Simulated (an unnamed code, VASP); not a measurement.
**Two plane-wave programs on AlAs**

The input INCAR:

```
SYSTEM = AlAs
  ALGO = Normal
  EDIFF = 1E-6
  ENCUT = 500
  GGA_COMPAT = .False.
  ISIF = 2
  ISMEAR = 0
  LASPH = .True.
  LCHARG = .True.
  LELF = .True.
  LREAL = .False.
  LVHAR = .True.
  LWAVE = .False.
  NBANDS = 11
  NELM = 120
  PREC = Accurate
  SIGMA = 0.02
```

KPOINTS

```
k-points
0
Gamma
  8 8 8
  0 0 0
```

The input POSCAR:

```
AlAs
1.0
    0.0000000000      2.8143920104      2.8143920104
    2.8143920104      0.0000000000      2.8143920104
    2.8143920104      2.8143920104      0.0000000000
Al As
1 1
Direct
    0.0000000000      0.0000000000      0.0000000000
    0.2500000000      0.2500000000      0.2500000000
```

Input for the unnamed code:

```yaml
crystal:
  lattice:
    - [0.0, 2.8143920104, 2.8143920104]
    - [2.8143920104, 0.0, 2.8143920104]
    - [2.8143920104, 2.8143920104, 0.0]
  atoms:
    - { symbol: Al, position: [0.0, 0.0, 0.0] }
    - { symbol: As, position: [0.25, 0.25, 0.25] }
basis:
  ecutwfc: 420
kpoints:
  mp_grid: { grid: [8, 8, 8] }
  band_path:
    path:
      - [[0.0, 0.0, 0.0], [-0.5, -0.5, 0.0], [-0.375, -0.375, 0.25]]
      - [[-0.375, 0.0, 0.375], [0.0, 0.0, 0.0], [0.0, 0.0, 0.5], [-0.5, -0.25, 0.25], [-0.5, -0.5, 0.0]]
    npoints: 10
hamiltonian:
  xc: lda
  pseudopotentials: { kind: paw, paw: { folder: soft_1 } }
scf:
  occupations: { method: gaussian, width: 0.02 }
  n_extra_bands: 7
output:
  forces: true
  stress: true
  eigenvalues: true
```

Alike in both runs: task single point; functional LDA; k mesh 8 × 8 × 8; occupations gaussian, width 0.02 eV; no spin polarisation.

```csv
,VASP,unnamed code
version,VASP 6.6.1,unnamed code
potentials or method,"VASP PAW LDA potentials, release 64 (Al, As), cutoff 500 eV","scalar-relativistic, plane waves, PAW"
valence electrons in the cell,8,18
```

The unnamed code gave:

| Item | Value |
| --- | --- |
| gap on the k mesh at the Fermi level (eV) | 1.32 |
| least direct gap on the mesh (eV) | 1.98 |
| pressure (GPa) | 0.0 |

Q: What did VASP give for the same quantities?

A: gap on the k mesh at the Fermi level (eV): 1.31; least direct gap on the mesh (eV): 2.02; pressure (GPa): 0.4.

LDA's correlation is that of Perdew and Zunger in VASP and of Perdew and Wang (1992) in the unnamed code. VASP's potentials hold 8 valence electrons a cell and the unnamed code's 18, so a difference there can come from the potentials and not from the codes.

Cost of the runs:

- unnamed code: 2 s of wall time on 2 threads of an AMD EPYC 7R43 (Zen 3), started by `dft run input.yaml --threads 2 --pin off --max-ram 5120MiB --backend cpu --events-out ev --progress --plain --runs-dir out`.

Each run was timed once on a shared host, so it is rough. A time includes anything else that the run computed. The unnamed code was a development build. These times show the scale of the cost.
